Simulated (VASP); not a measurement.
The system is ZnF2.

```
Zn F
1.0
     0.00000    2.49265    2.49265
     2.53229    0.00000    2.49265
     2.53229    2.49265    0.00000
Zn F
1 2
Cartesian
  0.0000 0.0000 0.0000
  1.2661 1.2463 1.2463
  3.7984 3.7390 3.7390
```

This cell differs from its parent crystal: uniaxial x strain +1.6%.

Base run:

* Program: VASP 6.6.1
* Functional: PBE
* Potentials or basis: VASP PAW PBE potentials, release 64 (Zn, F)
* Cutoff: 600 eV
* k mesh: 8 × 8 × 8
* Occupations: fermi-dirac, width 0.02 eV
* Spin: no spin polarisation

Its results: band gap on the k mesh 3.41 eV (least direct gap 4.11 eV); pressure 5.3 GPa.

Question: The run is repeated on the same cell with these changes: functional from PBE to r2SCAN; cutoff from 600 eV to 660 eV; occupations from fermi-dirac, width 0.02 eV to gaussian, width 0.01 eV. What comes out?

Answer: Band gap on the k mesh 4.16 eV (least direct gap 4.85 eV); pressure -1.8 GPa.

Caveats: the structure was generated, so it needn't be the stable form of ZnF2; the cell stands under pressure (at least some runs); the PAW data sets were made with another functional, which shifts forces and pressure a little (at least some runs).

A k mesh can miss the band edges.

Wall-clock times with 3 atoms in the input: PBE single point, 22 s; r2SCAN single point, 1.7 min. They ran on one MPI rank of AMD EPYC 9R45 (Zen 5). Launch command: `mpirun -np 1 vasp_std > vasp.out`. Each time covers all that its run computed. The hosts were shared with other jobs.
